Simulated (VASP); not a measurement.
Write the native input for VASP 6.6.1 that does the following.

```yaml
Task: single point
Functional: LDA
Potentials_or_basis: VASP PAW LDA potentials, release 64 (Na_pv, H, F)
Cutoff: 520 eV
k_mesh: 7 × 7 × 7
Occupations: fermi-dirac, width 0.03 eV
Spin: no spin polarisation
Dipole_correction: no
Further_INCAR_settings: ALGO = Normal; EDIFF = 1e-06; NBANDS = 19
```

The structure of NaHF2 lies in POSCAR:

```
NaHF2
1.0
    1.6972920983      0.9799320498      4.5708320076
   -1.6972920983      0.9799320498      4.5708320076
    0.0000000000     -1.9598640997      4.5708320076
Na H F
1 1 2
Direct
    0.0000000000      0.0000000000      0.0000000000
    0.5041459410      0.5041459410      0.5041459410
    0.5787728790      0.5787728790      0.5787728790
    0.4170811800      0.4170811800      0.4170811800
```

This cell differs from its parent crystal: shortest bond scaled by 0.9.

These files were run (other wordings do the same):

INCAR

```
SYSTEM = NaHF2
  ALGO = Normal
  EDIFF = 1E-6
  ENCUT = 520
  GGA = CA
  ISIF = 2
  ISMEAR = -1
  LASPH = .TRUE.
  LCHARG = .TRUE.
  LELF = .TRUE.
  LREAL = .FALSE.
  LVHAR = .TRUE.
  LWAVE = .FALSE.
  NBANDS = 19
  NELM = 100
  PREC = Accurate
  SIGMA = 0.03
```

KPOINTS

```
k-points
0
G
  7 7 7
  0 0 0
```

Potentials or basis: VASP PAW LDA potentials, release 64 (Na_pv, H, F).

The run is started by

```console
$ cat potpaw_LDA.64/Na_pv/POTCAR potpaw_LDA.64/H/POTCAR potpaw_LDA.64/F/POTCAR > POTCAR
$ mpirun -np 1 vasp_std > vasp.out
```

Results of the run:

```
Pressure               : 1.2 GPa
Largest force          : 2.296 eV/Å
Band gap on the k mesh : 6.57 eV (least direct gap 6.69 eV)
```

Caveat: the cell differs from its parent crystal (shortest bond scaled by 0.9); the stress differs along the axes, from -2 to 8 GPa; forces of over 1 eV/Å act on the atoms, so gaps and moduli don't describe the material at rest.

Run time: 59 s on 1 thread of Intel(R) Xeon(R) Platinum 8488C (Sapphire Rapids) (shared host), peak memory 0.19 GiB.
